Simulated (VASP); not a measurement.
# Tl (Im-3m) in VASP: notebook, part 3 of 3

VASP 6.6.1.

### Step 7. Single point, r2SCAN, non-collinear spin, zero start, spin-orbit coupling

This run uses another cell than the first one, of 30.10 Å³/atom.

POSCAR reads:

```
Tl
1.0
   -1.9595672367      1.9595672367      1.9595672367
    1.9595672367     -1.9595672367      1.9595672367
    1.9595672367      1.9595672367     -1.9595672367
Tl
1
Direct
    0.0000000000      0.0000000000      0.0000000000
```

INCAR.step1 reads:

```
SYSTEM = Tl
PREC = Accurate
ENCUT = 520
ISMEAR = -1
SIGMA = 0.1
LREAL = .FALSE.
LASPH = .TRUE.
NELM = 150
LNONCOLLINEAR = .TRUE.
MAGMOM = 0 0 0
LSORBIT = .TRUE.
GGA_COMPAT = .FALSE.
NBANDS = 24
GGA = PE
ALGO = Normal
EDIFF = 1E-4
LWAVE = .TRUE.
LCHARG = .FALSE.
```

INCAR.step2 reads:

```
SYSTEM = Tl
PREC = Accurate
ENCUT = 520
EDIFF = 1E-6
ISMEAR = -1
SIGMA = 0.1
LREAL = .FALSE.
LASPH = .TRUE.
NELM = 150
ALGO = Normal
ISIF = 2
LWAVE = .FALSE.
LCHARG = .FALSE.
LNONCOLLINEAR = .TRUE.
MAGMOM = 0 0 0
LORBIT = 11
LSORBIT = .TRUE.
GGA_COMPAT = .FALSE.
LORBMOM = .TRUE.
METAGGA = R2SCAN
LMIXTAU = .TRUE.
NBANDS = 24
ISTART = 1
```

KPOINTS reads:

```
regular mesh
0
G
  11 11 11
  0 0 0
```

Potentials or basis: VASP PAW PBE potentials, release 64 (Tl_d).

Command:

```
$ cat potpaw_PBE.64/Tl_d/POTCAR > POTCAR
$ cp INCAR.step1 INCAR
$ mpirun -np 1 vasp_ncl > vasp.out
$ cp INCAR.step2 INCAR
$ mpirun -np 1 vasp_ncl > vasp.out
```

OUTCAR:

```text
SYSTEM = Tl
   PREC = Accurate
   ENCUT = 520
   EDIFF = 1E-6
   ISMEAR = -1
   LREAL = .FALSE.
   LASPH = .TRUE.
   NELM = 150
   ISIF = 2
   LNONCOLLINEAR = .TRUE.
   LORBIT = 11
   LSORBIT = .TRUE.
   METAGGA = R2SCAN
   ISTART = 1

 ion  position               nearest neighbor table
   1  0.000  0.000  0.000-

  LATTYP: Found a body centered cubic cell.
 ALAT       =     3.9191344734

  Lattice vectors:

 A1 = (  -1.9595672367,   1.9595672367,   1.9595672367)
 A2 = (   1.9595672367,  -1.9595672367,   1.9595672367)
 A3 = (   1.9595672367,   1.9595672367,  -1.9595672367)

Analysis of symmetry for initial positions (statically):
=====================================================================
 Subroutine PRICEL returns:
 Original cell was already a primitive cell.

 Routine SETGRP: Setting up the symmetry group for a
 body centered cubic supercell.

 Subroutine GETGRP returns: Found 48 space group operations
 (whereof 48 operations were pure point group operations)
 out of a pool of 48 trial point group operations.

The static configuration has the point symmetry O_h .

Analysis of symmetry for dynamics (positions and initial velocities):
=====================================================================
 Subroutine PRICEL returns:
 Original cell was already a primitive cell.

 Routine SETGRP: Setting up the symmetry group for a
 body centered cubic supercell.

 Subroutine GETGRP returns: Found 48 space group operations
 (whereof 48 operations were pure point group operations)
 out of a pool of 48 trial point group operations.

The dynamic configuration has the point symmetry O_h .

Analysis of structural, dynamic, and magnetic symmetry:
=====================================================================
 Subroutine PRICEL returns:
 Original cell was already a primitive cell.

 Routine SETGRP: Setting up the symmetry group for a
 body centered cubic supercell.

 Subroutine GETGRP returns: Found 48 space group operations
 (whereof 48 operations were pure point group operations)
 out of a pool of 48 trial point group operations.

The overall configuration has the point symmetry O_h .

 Subroutine INISYM returns: Found 48 space group operations
 (whereof 48 operations are pure point group operations),
 and found     1 'primitive' translations

----------------------------------------------------------------------------------------

                                     Primitive cell

  volume of cell :      30.0982

  direct lattice vectors                    reciprocal lattice vectors
    -1.959567237  1.959567237  1.959567237     0.000000000  0.255158379  0.255158379
     1.959567237 -1.959567237  1.959567237     0.255158379  0.000000000  0.255158379
     1.959567237  1.959567237 -1.959567237     0.255158379  0.255158379  0.000000000

  length of vectors
     3.394070015  3.394070015  3.394070015     0.360848440  0.360848440  0.360848440

  position of ions in fractional coordinates (direct lattice)
     0.000000000  0.000000000  0.000000000

  ion indices of the primitive-cell ions
   primitive index   ion index
                 1           1
[... 96 lines left out ...]
   LORBIT       =     11    0 simple, 1 ext, 2 COOP (PROOUT), +10 PAW based schemes
   METAGGA = R2SCAN    functional components
   LHFCALC =     F    Hartree Fock is set to
   AEXX    =    0.0000 exact exchange contribution
   IVDW    =     0    specifies the selected vdW correction
   LEPSILON=     F    determine dielectric tensor
   LRPA    =     F    only Hartree local field effects (RPA)
  energy-cutoff  :      520.00
  volume of cell :       30.10
 maximum number of plane-waves:      1648
 NGX is ok and might be reduce to    28

 number of electron      13.0000004 magnetization      -0.0000000     -0.0000000     -0.0000000

 number of electron      13.0000004 magnetization      -0.0000000     -0.0000000      0.0000000

 number of electron      13.0000004 magnetization       0.0000000     -0.0000000      0.0000000

 Free energy of the ion-electron system (eV)
  ---------------------------------------------------
  ext. energy  EPLUGINS =         0.00000000
  ---------------------------------------------------
  free energy    TOTEN  =       -53.46965821 eV

  energy without entropy =      -53.45249244  energy(sigma->0) =      -53.46107532

 E-fermi :   5.9488     XC(G=0): -10.5281

 val. band max:        5.9136628966   @ k =   0.3636   0.0000   0.0000
 cond. band min:       6.0800260256   @ k =   0.2727   0.0909   0.0909
 fundamental gap:      0.1663631290
 Fermi energy:         5.9488369780

 k-point     1 :       0.0000    0.0000    0.0000
  band No.  band energies     occupation
      1      -7.3145      1.00000
      2      -7.3145      1.00000
      3      -7.3145      1.00000
      4      -7.3145      1.00000
      5      -5.3077      1.00000
      6      -5.3077      1.00000
[... 637 lines left out ...]
     23      23.0474      0.00000
     24      23.0474      0.00000

 [... further k-points ...]

------------------------ aborting loop because EDIFF is reached ----------------------------------------

  FORCE on cell =-STRESS in cart. coord.  units (eV):
  Direction    XX          YY          ZZ          XY          YZ          ZX
  --------------------------------------------------------------------------------------
  -------------------------------------------------------------------------------------
  Total       -0.0775390     -0.0775390     -0.0775390     -0.0000000      0.0000000      0.0000000
  in kB       -4.1275311     -4.1275311     -4.1275311     -0.0000000      0.0000000      0.0000000
  external PRESSURE =      -4.1275311 kB  Pullay stress =       0.0000000 kB

 VOLUME and BASIS-vectors are now :
 -----------------------------------------------------------------------------
  energy-cutoff  :      520.00
  volume of cell :       30.10
      direct lattice vectors                 reciprocal lattice vectors
    -1.959567237  1.959567237  1.959567237     0.000000000  0.255158379  0.255158379
     1.959567237 -1.959567237  1.959567237     0.255158379  0.000000000  0.255158379
     1.959567237  1.959567237 -1.959567237     0.255158379  0.255158379  0.000000000

 POSITION                                       TOTAL-FORCE (eV/Angst)
 -----------------------------------------------------------------------------------
      0.00000      0.00000      0.00000        -0.000000     -0.000000     -0.000000
 -----------------------------------------------------------------------------------
    total drift:                               -0.000000     -0.000000     -0.000000

  FREE ENERGIE OF THE ION-ELECTRON SYSTEM (eV)
  ---------------------------------------------------
  free  energy   TOTEN  =       -53.4696582067 eV

  energy  without entropy=      -53.4524924365  energy(sigma->0) =      -53.46107532

 orbital moment (x)

 # of ion     p       d       tot
 ----------------------------------------
  1         0.000   0.000   0.000
 ----------------------------------------
            0.000   0.000   0.000

 orbital moment (y)

 # of ion     p       d       tot
 ----------------------------------------
  1         0.000  -0.000  -0.000
 ----------------------------------------
            0.000  -0.000  -0.000

 orbital moment (z)

 # of ion     p       d       tot
 ----------------------------------------
  1         0.000   0.000   0.000
 ----------------------------------------
            0.000   0.000   0.000

 Spin-Orbit-Coupling matrix elements

 Ion:    1  E_soc:     -0.6109625
 l=   1
     0.0000000    -0.0544918    -0.0544918
    -0.0544918     0.0000000    -0.0544918
    -0.0544918    -0.0544918     0.0000000
 l=   2
     0.0000000    -0.0092192     0.0000000    -0.0092192    -0.0381161
    -0.0092192     0.0000000    -0.0285871    -0.0092192    -0.0095290
     0.0000000    -0.0285871     0.0000000    -0.0285871     0.0000000
    -0.0092192    -0.0092192    -0.0285871     0.0000000    -0.0095290
    -0.0381161    -0.0095290     0.0000000    -0.0095290     0.0000000
 l=   3
     0.0000000     0.0000000     0.0000000     0.0000000     0.0000000     0.0000000     0.0000000
     0.0000000     0.0000000     0.0000000     0.0000000     0.0000000     0.0000000     0.0000000
     0.0000000     0.0000000     0.0000000     0.0000000     0.0000000     0.0000000     0.0000000
     0.0000000     0.0000000     0.0000000     0.0000000     0.0000000     0.0000000     0.0000000
     0.0000000     0.0000000     0.0000000     0.0000000     0.0000000     0.0000000     0.0000000
     0.0000000     0.0000000     0.0000000     0.0000000     0.0000000     0.0000000     0.0000000
     0.0000000     0.0000000     0.0000000     0.0000000     0.0000000     0.0000000     0.0000000

 total charge

# of ion       s       p       d       tot
------------------------------------------
    1        1.186   0.392   9.624  11.201

 magnetization (x)

# of ion       s       p       d       tot
------------------------------------------
    1       -0.000  -0.000   0.000  -0.000

 magnetization (y)

# of ion       s       p       d       tot
------------------------------------------
    1        0.000   0.000   0.000   0.000

 magnetization (z)

# of ion       s       p       d       tot
------------------------------------------
    1        0.000   0.000   0.000   0.000
```

Run time: 14 min. Hardware: 1 thread of Intel Xeon 8259CL, shared host; peak memory 0.31 GiB.

What came out:

| Item | Value |
| --- | --- |
| Free energy | -53.4697 eV |
| Pressure | -0.4 GPa |
| Net moment | 0.00 μB per cell |
| Valence electrons inside the program's atomic spheres | Tl 11.20 |

Moments on the atoms (μB; x, y, z):
```
Tl  0.00 0.00 0.00
```

Caveat: the PAW data sets were made with another functional, which shifts forces and pressure a little.

### Step 8. The runs side by side

| task | spin | cell | k mesh | cutoff (eV) | gap on the mesh (eV) | pressure (GPa) |
| --- | --- | --- | --- | --- | --- | --- |
| single point | off | a = 3.439 Å, angles 109.5°, 1 atom | 13 × 13 × 13 | 520 | none | -1.1 |
| single point | off | a = 3.482 Å, angles 109.5°, 1 atom | 13 × 13 × 13 | 520 | none | -2.0 |
| single point | off | a = 3.525 Å, angles 109.5°, 1 atom | 13 × 13 × 13 | 520 | none | -2.7 |
| single point | off | a = 3.394 Å, angles 109.5°, 1 atom | 19 × 19 × 19 | 520 | none | 0.0 |
| relaxation of cell and atoms | off | relaxed from a = 3.315 Å, angles 109.5°, 1 atom | 12 × 12 × 12 | 600 | none | -0.1 |
| single point | non-collinear, zero start, SOC | a = 3.394 Å, angles 109.5°, 1 atom | 11 × 11 × 11 | 520 | - | -0.4 |

Alike in all rows: level r2SCAN; potentials or basis VASP PAW PBE potentials, release 64 (Tl_d); smearing fermi-dirac 0.1 eV.

Caveats: the PAW data sets were made with another functional, which shifts forces and pressure a little; spin-orbit coupling is left out, which moves the levels of the heavy elements (at least some runs).

Absolute energies hang on the potentials; compare differences alone.

The gap in the log of VASP goes by the Fermi energy; the results here count the filled bands.